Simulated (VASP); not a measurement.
# Sc2Al (R-3m) in VASP: single point with PBE

Aim: the single point of Sc2Al with PBE.

Everything below comes from runs of VASP 6.6.1. Logs are shortened: lines on timing, memory, paths and dates and some standing lists are left out, and cuts for length are marked.

**1. The cell of the first run**

It takes space group R-3m (No. 166, trigonal). The conventional cell has a = 3.254 Å, b = 3.254 Å, c = 21.707 Å, α = 90.00°, β = 90.00°, γ = 120.00°. Sc (site symmetry 3m) has 3 Al at 2.96 Å and 9 Sc at 3.25 to 3.26 Å within 3.9 Å. Al (site symmetry -3m) has 6 Sc at 2.96 Å and 6 Al at 3.25 Å within 3.9 Å.

**2. Single point, PBE**

File INCAR:

```
  ALGO = Normal
  EDIFF = 1E-6
  ENCUT = 520
  GGA = PE
  ISIF = 2
  ISMEAR = 0
  LASPH = True
  LCHARG = False
  LREAL = False
  LWAVE = False
  NBANDS = 20
  NELM = 80
  PREC = Accurate
  SIGMA = 0.1
```

File KPOINTS:

```
k-points
0
Gamma
  6 6 6
```

File POSCAR:

```
Sc2Al
1.0
    1.6267955616      0.9392308554      7.2357131035
   -1.6267955616      0.9392308554      7.2357131035
    0.0000000000     -1.8784617107      7.2357131035
Sc Al
2 1
Direct
    0.7718961192      0.7718961192      0.7718961192
    0.2281038808      0.2281038808      0.2281038808
    0.0000000000      0.0000000000      0.0000000000
```

Potentials or basis: VASP PAW PBE potentials, release 64 (Sc_sv, Al).

Run with:

```console
cat potpaw_PBE.64/Sc_sv/POTCAR potpaw_PBE.64/Al/POTCAR > POTCAR
mpirun -np 1 vasp_std > vasp.out
```

OUTCAR:

```text
EDIFF = 1E-6
   ENCUT = 520
   GGA = PE
   ISIF = 2
   ISMEAR = 0
   LASPH = True
   LREAL = False
   NELM = 80
   PREC = Accurate

 ion  position               nearest neighbor table
   1  0.772  0.772  0.772-   3 2.96   3 2.96   3 2.96   2 3.26   2 3.26   2 3.26
   2  0.228  0.228  0.228-   3 2.96   3 2.96   3 2.96   1 3.26   1 3.26   1 3.26
   3  0.000  0.000  0.000-   1 2.96   2 2.96   1 2.96   1 2.96   2 2.96   2 2.96

  LATTYP: Found a trigonal (rhomboedric) cell.
 ALAT       =     7.4755710494
 COS(alpha) =     0.9052875205

  Lattice vectors:

 A1 = (   1.6267955616,   0.9392308554,   7.2357131035)
 A2 = (  -1.6267955616,   0.9392308554,   7.2357131035)
 A3 = (   0.0000000000,  -1.8784617107,   7.2357131035)

Analysis of symmetry for initial positions (statically):
=====================================================================
 Subroutine PRICEL returns:
 Original cell was already a primitive cell.

 Routine SETGRP: Setting up the symmetry group for a
 trigonal (rhombohedral) supercell.

 Subroutine GETGRP returns: Found 12 space group operations
 (whereof 12 operations were pure point group operations)
 out of a pool of 12 trial point group operations.

The static configuration has the point symmetry D_3d.

Analysis of symmetry for dynamics (positions and initial velocities):
=====================================================================
 Subroutine PRICEL returns:
 Original cell was already a primitive cell.

 Routine SETGRP: Setting up the symmetry group for a
 trigonal (rhombohedral) supercell.

 Subroutine GETGRP returns: Found 12 space group operations
 (whereof 12 operations were pure point group operations)
 out of a pool of 12 trial point group operations.

The dynamic configuration has the point symmetry D_3d.

 Subroutine INISYM returns: Found 12 space group operations
 (whereof 12 operations are pure point group operations),
 and found     1 'primitive' translations

----------------------------------------------------------------------------------------

                                     Primitive cell

  volume of cell :      66.3343

  direct lattice vectors                    reciprocal lattice vectors
     1.626795562  0.939230855  7.235713104     0.307352695  0.177450161  0.046067793
    -1.626795562  0.939230855  7.235713104    -0.307352695  0.177450161  0.046067793
     0.000000000 -1.878461711  7.235713104     0.000000000 -0.354900322  0.046067793

  length of vectors
     7.475571049  7.475571049  7.475571049     0.357877745  0.357877745  0.357877745

  position of ions in fractional coordinates (direct lattice)
     0.771896119  0.771896119  0.771896119
     0.228103881  0.228103881  0.228103881
     0.000000000  0.000000000  0.000000000

  ion indices of the primitive-cell ions
   primitive index   ion index
                 1           1
                 2           2
                 3           3

----------------------------------------------------------------------------------------

 KPOINTS: k-points

Automatic generation of k-mesh.
 Grid dimensions read from file:
 generate k-points for:    6    6    6

 Generating k-lattice:

  Cartesian coordinates                     Fractional coordinates (reciprocal lattice)
     0.051225449  0.029575027  0.007677965     0.166666667  0.000000000  0.000000000
    -0.051225449  0.029575027  0.007677965     0.000000000  0.166666667  0.000000000
     0.000000000 -0.059150054  0.007677965     0.000000000  0.000000000  0.166666667

  Length of vectors
     0.059646291  0.059646291  0.059646291

  Shift w.r.t. Gamma in fractional coordinates (k-lattice)
     0.000000000  0.000000000  0.000000000

 Subroutine IBZKPT returns following result:
 ===========================================

 Found     32 irreducible k-points:

 Following reciprocal coordinates:
            Coordinates               Weight
  0.000000  0.000000  0.000000      1.000000
  0.166667  0.000000  0.000000      6.000000
  0.333333  0.000000  0.000000      6.000000
  0.500000 -0.000000  0.000000      3.000000
  0.166667  0.166667  0.000000      6.000000
  0.333333  0.166667  0.000000     12.000000
[... 16 lines left out ...]
  0.500000  0.500000  0.166667      6.000000
 -0.333333  0.500000  0.166667     12.000000
 [... further k-points ...]
   k-points           NKPTS =     32   k-points in BZ     NKDIM =     32   number of bands    NBANDS=     20
   number of dos      NEDOS =    301   number of ions     NIONS =      3
   total plane-waves  NPLWV = 175616
   dimension x,y,z NGX =    56 NGY =   56 NGZ =   56
   dimension x,y,z NGXF=   112 NGYF=  112 NGZF=  112
   ions per type =               2   1
   NGX,Y,Z   is equivalent  to a cutoff of  12.45, 12.45, 12.45 a.u.
   NGXF,Y,Z  is equivalent  to a cutoff of  24.91, 24.91, 24.91 a.u.
 SYSTEM =  unknown system
   PREC   = accura    normal or accurate (medium, high low for compatibility)
   ISTART =      0    job   : 0-new  1-cont  2-samecut
   ICHARG =      2    charge: 1-file 2-atom 10-const
   ISPIN  =      1    spin polarized calculation?
   LNONCOLLINEAR =      F non collinear calculations
   LSORBIT =      F    spin-orbit coupling
   LASPH  =      T    aspherical Exc in radial PAW
   ENCUT  =  520.0 eV  38.22 Ry    6.18 a.u.  13.90 13.90 13.90*2*pi/ulx,y,z
   NELM   =     80;   NELMIN=  2; NELMDL= -5     # of ELM steps
   EDIFF  = 0.1E-05   stopping-criterion for ELM
   LREAL  =      F    real-space projection
[... 7 lines left out ...]
   TEBEG  =    0.0;   TEEND  =   0.0 temperature during run
   PSTRESS=    0.0 pullay stress
   NELECT =      25.0000    total number of electrons
   NUPDOWN=      -1.0000    fix difference up-down
   EMIN   =  10.00;   EMAX   =-10.00  energy-range for DOS
   EFERMI =   0.00;   METHOD = LEGACY
   ISMEAR =     0;   SIGMA  =   0.10  broadening in eV -4-tet -1-fermi 0-gaus
   EFERMI_NEDOS =   21; number of points for ismear=-14 and -15
   IALGO  =     38    algorithm
   IMIX   =      4    mixing-type and parameters
     AMIX     =   0.40;   BMIX     =  1.00
     AMIX_MAG =   1.60;   BMIX_MAG =  1.00
  volume/ion in A,a.u.               =      22.11       149.22
  Fermi-wavevector in a.u.,A,eV,Ry     =   1.182521  2.234641 19.025787  1.398356
  Thomas-Fermi vector in A             =   2.318773
   LORBIT       =      0    0 simple, 1 ext, 2 COOP (PROOUT), +10 PAW based schemes
   GGA     = PE    functional components
   LHFCALC =     F    Hartree Fock is set to
   AEXX    =    0.0000 exact exchange contribution
   IVDW    =     0    specifies the selected vdW correction
   LEPSILON=     F    determine dielectric tensor
   LRPA    =     F    only Hartree local field effects (RPA)
 non-spin polarized calculation
 Gauss-broadening in eV      SIGMA  =   0.10
  energy-cutoff  :      520.00
  volume of cell :       66.33
 maximum number of plane-waves:      1812
   NGX = 27   NGY = 27   NGZ = 27

 number of electron      25.0000002 magnetization

 Free energy of the ion-electron system (eV)
  ---------------------------------------------------
  ext. energy  EPLUGINS =         0.00000000
  ---------------------------------------------------
  free energy    TOTEN  =       -16.71701085 eV

  energy without entropy =      -16.70504625  energy(sigma->0) =      -16.71102855

 E-fermi :   4.6576     XC(G=0):  -9.9318

 val. band max:        4.6524756917   @ k =   0.3333   0.0000   0.0000
 cond. band min:       4.7133483234   @ k =  -0.1667   0.1667   0.0000
 fundamental gap:      0.0608726317
 Fermi energy:         4.6575811120

 k-point     1 :       0.0000    0.0000    0.0000
  band No.  band energies     occupation
      1     -44.8084      2.00000
      2     -44.7786      2.00000
      3     -23.5948      2.00000
      4     -23.3928      2.00000
      5     -23.2487      2.00000
      6     -23.2487      2.00000
[... 12 lines left out ...]
     19       7.3119      0.00000
     20       7.9171      0.00000

 k-point     2 :       0.1667    0.0000    0.0000
  band No.  band energies     occupation
      1     -44.7963      2.00000
      2     -44.7701      2.00000
      3     -23.5728      2.00000
      4     -23.4039      2.00000
      5     -23.3172      2.00000
      6     -23.2998      2.00000
[... 12 lines left out ...]
     19       7.1950      0.00000
     20       7.8290      0.00000

 k-point     3 :       0.3333    0.0000    0.0000
  band No.  band energies     occupation
      1     -44.7711      2.00000
      2     -44.7540      2.00000
      3     -23.5404      2.00000
      4     -23.5043      2.00000
      5     -23.4345      2.00000
      6     -23.3772      2.00000
[... 12 lines left out ...]
     19       7.9143      0.00000
     20       8.0438      0.00000

 k-point     4 :       0.5000   -0.0000    0.0000
  band No.  band energies     occupation
      1     -44.7571      2.00000
      2     -44.7474      2.00000
      3     -23.5807      2.00000
      4     -23.5639      2.00000
      5     -23.4442      2.00000
      6     -23.3960      2.00000
[... 12 lines left out ...]
     19       8.5785      0.00000
     20       8.6059      0.00000

 k-point     5 :       0.1667    0.1667    0.0000
  band No.  band energies     occupation
      1     -44.7963      2.00000
      2     -44.7701      2.00000
      3     -23.5725      2.00000
      4     -23.4043      2.00000
      5     -23.3170      2.00000
      6     -23.2999      2.00000
[... 12 lines left out ...]
     19       7.1227      0.00000
     20       7.9406      0.00000
[... 353 lines left out ...]
      6     -23.4006      2.00000
[... 12 lines left out ...]
     19       8.0872      0.00000
     20       8.3331      0.00000

 k-point    22 :      -0.1667    0.3333    0.1667
  band No.  band energies     occupation
      1     -44.7572      2.00000
      2     -44.7474      2.00000
      3     -23.5455      2.00000
      4     -23.5314      2.00000
      5     -23.4438      2.00000
      6     -23.4001      2.00000
[... 12 lines left out ...]
     19       8.1420      0.00000
     20       8.4707      0.00000

 k-point    23 :       0.5000    0.5000    0.1667
  band No.  band energies     occupation
      1     -44.7711      2.00000
      2     -44.7541      2.00000
      3     -23.5403      2.00000
      4     -23.5058      2.00000
      5     -23.4328      2.00000
      6     -23.3775      2.00000
[... 12 lines left out ...]
     19       7.8187      0.00000
     20       8.0831      0.00000

 k-point    24 :      -0.3333    0.5000    0.1667
  band No.  band energies     occupation
      1     -44.7571      2.00000
      2     -44.7474      2.00000
      3     -23.5458      2.00000
      4     -23.5319      2.00000
      5     -23.4426      2.00000
      6     -23.4003      2.00000
[... 12 lines left out ...]
     19       7.9434      0.00000
     20       8.1623      0.00000

 [... further k-points ...]

------------------------ aborting loop because EDIFF is reached ----------------------------------------

  FORCE on cell =-STRESS in cart. coord.  units (eV):
  Direction    XX          YY          ZZ          XY          YZ          ZX
  --------------------------------------------------------------------------------------
  -------------------------------------------------------------------------------------
  Total        0.1097384      0.1097384      0.0667405      0.0000000      0.0000000      0.0000000
  in kB        2.6505216      2.6505216      1.6119903      0.0000000      0.0000000      0.0000000
  external PRESSURE =       2.3043445 kB  Pullay stress =       0.0000000 kB

 VOLUME and BASIS-vectors are now :
 -----------------------------------------------------------------------------
  energy-cutoff  :      520.00
  volume of cell :       66.33
      direct lattice vectors                 reciprocal lattice vectors
     1.626795562  0.939230855  7.235713104     0.307352695  0.177450161  0.046067793
    -1.626795562  0.939230855  7.235713104    -0.307352695  0.177450161  0.046067793
     0.000000000 -1.878461711  7.235713104     0.000000000 -0.354900322  0.046067793

 POSITION                                       TOTAL-FORCE (eV/Angst)
 -----------------------------------------------------------------------------------
      0.00000      0.00000     16.75566         0.000000      0.000000      0.006855
      0.00000      0.00000      4.95148         0.000000     -0.000000     -0.006855
      0.00000      0.00000      0.00000         0.000000     -0.000000      0.000000
 -----------------------------------------------------------------------------------
    total drift:                                0.000000     -0.000000      0.000000

  FREE ENERGIE OF THE ION-ELECTRON SYSTEM (eV)
  ---------------------------------------------------
  free  energy   TOTEN  =       -16.7170108502 eV

  energy  without entropy=      -16.7050462455  energy(sigma->0) =      -16.71102855
```

Wall time 4.2 min (1 thread of Intel Xeon 8259CL, shared host); peak memory 0.42 GiB.

Results:

```
Free energy            : -16.7170 eV
Pressure               : 0.2 GPa
Largest force          : 0.007 eV/Å
Band gap on the k mesh : zero (an odd number of electrons rules out a gap without spin polarisation)
```

Forces on the atoms (eV/Å):
```
Sc   0.000  0.000  0.007
Sc   0.000  0.000 -0.007
Al   0.000  0.000  0.000
```

Levels at points of the mesh, in eV from the Fermi level:
| k point | band 9 | band 10 | band 11 | band 12 | band 13 | band 14 | band 15 | band 16 |
| --- | --- | --- | --- | --- | --- | --- | --- | --- |
| (0.00, 0.00, 0.00) | -7.73 | -3.57 | -3.37 | 0.26 | 0.89 | 1.54 | 1.54 | 1.73 |
| (0.50, 0.00, 0.00) | -3.82 | -3.00 | -1.53 | -1.25 | -0.30 | 0.41 | 0.95 | 1.83 |
| (0.50, 0.50, 0.00) | -3.85 | -3.18 | -1.23 | -0.96 | -0.37 | 0.31 | 1.27 | 1.48 |
| (0.50, 0.50, 0.50) | -7.58 | -4.86 | -1.57 | -0.42 | 1.12 | 1.58 | 1.58 | 1.74 |

Caveat: the k points lie up to 0.37 Å⁻¹ apart, too coarse for converged energies and pressures of a metal.
